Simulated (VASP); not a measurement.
A run of VASP 6.6.1 is set up as follows.

The input INCAR:

```
PREC     = Accurate       # precision mode
ENCUT    = 520            # plane-wave cutoff, eV
EDIFF    = 1E-7           # SCF threshold, eV
ISMEAR   = 0              # smearing method
SIGMA    = 0.01           # smearing width, eV
LREAL    = F              # projectors in reciprocal space
LASPH    = T              # aspherical terms in the spheres
NELM     = 150            # most SCF steps
ALGO     = Normal         # electronic algorithm
ISIF     = 2              # what is computed and relaxed
LWAVE    = F              # write WAVECAR
LCHARG   = T              # write CHGCAR
MAGMOM   = 0 0 0 0 0 0    # initial moments
LORBIT   = 11             # projections on sites
LSORBIT  = T              # spin-orbit coupling
GGA_COMPAT= F            
LORBMOM  = T            
GGA      = PE             # functional
LVHAR    = T            
NBANDS   = 28             # bands
```

File KPOINTS:

```
regular mesh
0
Gamma
  6 6 6
```

The input POSCAR:

```
BaTe
1.0
    0.0000000000      3.5323793482      3.5323793482
    3.5323793482      0.0000000000      3.5323793482
    3.5323793482      3.5323793482      0.0000000000
Ba Te
1 1
Direct
    0.0000000000      0.0000000000      0.0000000000
    0.5000000000      0.5000000000      0.5000000000
```

Potentials or basis: VASP PAW PBE potentials, release 64 (Ba_sv, Te).

Launch:

```sh
$ cat potpaw_PBE.64/Ba_sv/POTCAR potpaw_PBE.64/Te/POTCAR > POTCAR
$ mpirun -np 1 vasp_ncl > vasp.out
```

(1) What does it give for the pressure?

(2) Predict the net moment.

Answers

(1) 0.3 GPa.

(2) 0.00 μB per cell.

Timing: the PBE single point with spin-orbit coupling behind this (2 atoms in its input) took 2.2 min (wall time) on one MPI rank of Intel Xeon Platinum 8275CL (Skylake/Cascade Lake). The host was shared, so the time is rough.
